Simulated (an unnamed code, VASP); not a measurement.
Ni: VASP beside the unnamed code

```
CELL_PARAMETERS angstrom
3.88365 0.00000 0.00000
-1.94182 3.36334 0.00000
0.00000 0.00000 2.34877
ATOMIC_POSITIONS crystal
Ni 0.00000 0.00000 0.00000
Ni 0.33333 0.66667 0.50000
Ni 0.66667 0.33333 0.50000
```

Alike in both runs: functional LDA; k mesh 9 × 9 × 13; occupations fermi-dirac, width 0.05 eV; collinear spin.

The unnamed code relaxed the structure, and its values are those at the end. VASP's run is a single point on that final structure, the one shown.

```csv
,VASP,unnamed code
version,VASP 6.6.1,unnamed code
potentials or method,"VASP PAW LDA potentials, release 64 (Ni), cutoff 520 eV","plane waves (420 eV) with PAW, scalar-relativistic"
valence electrons in the cell,30,54
```

```tsv
	VASP	unnamed code	unnamed code less VASP
pressure (GPa)	-0.3	0.0	+0.27
net moment per atom (μB)	0.55	0.58	+0.034
size of the moment on the site where the two differ most (μB)	0.55	0.62	+0.062
```

LDA's correlation is that of Perdew and Zunger in VASP and of Perdew and Wang (1992) in the unnamed code. Site moments also hang on the region over which each program counts them. VASP's potentials hold 30 valence electrons a cell and the unnamed code's 54, so a difference there can come from the potentials and not from the codes.
